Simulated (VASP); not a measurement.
**SnO2: single point with LDA**

SnO2:

```
Sn O
1.0
    -1.98611    1.98611    5.09017
     1.98611   -1.98611    5.09017
     1.98611    1.98611   -5.09017
Sn O
2 4
Direct
  0.75000 0.26259 0.51259
  0.00000 0.01259 0.01259
  0.79700 0.79700 0.00000
  0.95300 0.45300 0.50000
  0.20300 0.20300 0.00000
  0.54700 0.04700 0.50000
```

This cell differs from its parent crystal: all Sn atoms moved +0.050 Å, as atom 1 along Cartesian [1 0 0].

- Program: VASP 6.6.1
- Task: single point
- Functional: LDA
- Potentials or basis: VASP PAW LDA potentials, release 64 (Sn_d, O)
- Cutoff: 520 eV
- k mesh: 10 × 10 × 10
- Occupations: gaussian, width 0.05 eV
- Spin: no spin polarisation
- Dipole correction: no
- Further INCAR settings: ALGO = Normal; EDIFF = 1e-07; NBANDS = 35

```json
{"Pressure": "1.2 GPa", "Largest force": "0.869 eV/Å", "Band gap on the k mesh": "1.77 eV (least direct gap 2.16 eV)"}
```

Forces on the atoms (eV/Å):
```
Sn  -0.868  0.000 -0.042
Sn  -0.868  0.000  0.042
O    0.817  0.000  0.004
O    0.817  0.000 -0.004
O    0.051  0.000  0.038
O    0.051  0.000 -0.038
```

Stress tensor (GPa, compression positive):
```
1.80 0.00 0.00
0.00 0.71 0.00
0.00 0.00 1.15
```

Levels at points of the mesh, in eV from the valence-band top:
```
           k point  band 24  band 25  band 26  band 27  band 28  band 29
(0.00, 0.00, 0.00)    -0.67    -0.40    -0.39     1.77     5.69     9.10
(0.50, 0.00, 0.00)    -0.77    -0.58    -0.37     5.08     6.28     7.86
(0.00, 0.50, 0.00)    -0.77    -0.58    -0.37     5.07     6.29     7.87
(0.50, 0.50, 0.00)    -0.81    -0.04    -0.04     7.40     7.40     7.64
(0.50, 0.50, 0.50)    -1.04    -0.29    -0.28     4.40     4.41     7.43
```

Wall time 11 min on 1 thread of AMD EPYC 9R45 96-Core Processor (Zen 5), on a shared host, peak memory 0.49 GiB.

Caveat: the cell differs from its parent crystal (all Sn atoms moved +0.050 Å, as atom 1 along Cartesian [1 0 0]); spin-orbit coupling is left out, which moves the levels of the heavy elements. A k mesh can miss the band edges.
